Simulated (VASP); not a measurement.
SrTiO3: single point with PBEsol

SrTiO3:

```
Sr Ti O
1.0
     7.78695    0.00000    0.00000
     0.00000    7.78695    0.00000
     0.00000    0.00000    7.78695
Sr Ti O
8 8 24
Direct
  0.99628 0.99575 0.99605
  0.99622 0.99594 0.49609
  0.99615 0.49568 0.99615
  0.99625 0.49570 0.49625
  0.49623 0.99586 0.99621
  0.49623 0.99567 0.49622
  0.49623 0.49570 0.99609
  0.49609 0.49580 0.49605
  0.24551 0.24515 0.24539
  0.24558 0.24517 0.74546
  0.24552 0.74506 0.24543
  0.24541 0.74523 0.74539
  0.74548 0.24493 0.24546
  0.74554 0.24509 0.74534
  0.74553 0.74503 0.24529
  0.74549 0.74499 0.74535
  0.23935 0.26815 0.00312
  0.26707 0.23807 0.50309
  0.26748 0.73832 0.00322
  0.23950 0.76795 0.50325
  0.76705 0.23817 0.00319
  0.73954 0.26838 0.50317
  0.73945 0.76830 0.00321
  0.76751 0.73822 0.50322
  0.00298 0.24009 0.26733
  0.00288 0.26585 0.73954
  0.00300 0.76635 0.23958
  0.00308 0.73991 0.76765
  0.50287 0.26635 0.23953
  0.50299 0.23998 0.76728
  0.50307 0.74010 0.26776
  0.50299 0.76597 0.73953
  0.26640 0.00281 0.23860
  0.24030 0.00271 0.76846
  0.24029 0.50287 0.26845
  0.26630 0.50259 0.73854
  0.74025 0.00295 0.26858
  0.76624 0.00269 0.73845
  0.76645 0.50284 0.23859
  0.74047 0.50278 0.76884
```

| Item | Value |
| --- | --- |
| Program | VASP 6.6.1 |
| Task | single point |
| Functional | PBEsol |
| Potentials or basis | VASP PAW PBE potentials, release 64 (Sr_sv, Ti_sv, O) |
| Cutoff | 600 eV |
| k mesh | 1 × 1 × 1, shifted |
| Occupations | fermi-dirac, width 0.05 eV |
| Spin | no spin polarisation |
| Dipole correction | no |
| Further INCAR settings | LREAL = Auto; ALGO = Normal; EDIFF = 1e-06; NBANDS = 186; ISYM = 0 |

| Property | Result |
| --- | --- |
| Pressure | 0.5 GPa |
| Largest force | 0.148 eV/Å |
| Band gap on the k mesh | 2.75 eV |

Forces in eV/Å, atoms in the order of the input:
```
Sr   0.020  0.022  0.026
Sr   0.023  0.022  0.021
Sr   0.022  0.027  0.021
Sr   0.022  0.022  0.019
Sr   0.019  0.023  0.016
Sr   0.019  0.022  0.024
Sr   0.021  0.023  0.023
Sr   0.022  0.026  0.023
Ti   0.075  0.081  0.083
Ti   0.076  0.072  0.078
Ti   0.082  0.084  0.080
Ti   0.086  0.080  0.086
Ti   0.085  0.090  0.081
Ti   0.078  0.084  0.084
Ti   0.079  0.085  0.087
Ti   0.081  0.082  0.086
O   -0.013 -0.042 -0.052
O   -0.030 -0.012 -0.044
O   -0.036 -0.024 -0.050
O   -0.025 -0.032 -0.055
O   -0.031 -0.021 -0.054
O   -0.023 -0.041 -0.051
O   -0.021 -0.037 -0.048
O   -0.037 -0.022 -0.048
O   -0.054 -0.020 -0.034
O   -0.043 -0.027 -0.017
O   -0.046 -0.034 -0.022
O   -0.055 -0.016 -0.034
O   -0.042 -0.035 -0.016
O   -0.055 -0.018 -0.032
O   -0.049 -0.020 -0.039
O   -0.044 -0.033 -0.020
O   -0.030 -0.051 -0.019
O   -0.016 -0.052 -0.035
O   -0.021 -0.057 -0.034
O   -0.033 -0.041 -0.016
O   -0.021 -0.062 -0.032
O   -0.029 -0.046 -0.017
O   -0.034 -0.049 -0.023
O   -0.022 -0.054 -0.046
```

Stress tensor (GPa, compression positive):
```
 0.59 -0.12 -0.10
-0.12  0.55 -0.09
-0.10 -0.09  0.50
```

Levels at points of the mesh, in eV from the valence-band top:
```tsv
k point	band 157	band 158	band 159	band 160	band 161	band 162	band 163	band 164
(0.25, 0.25, 0.25)	-0.05	-0.05	-0.05	-0.01	2.87	2.90	2.90	2.97
```

Wall time 29 min on 1 thread of Oxide Virtual Turin-like Processor, on a shared host, peak memory 0.7 GiB.

Caveat: the PAW data sets were made with another functional, which shifts forces and pressure a little; a shifted mesh leaves out Γ, where band edges can lie. A k mesh can miss the band edges.
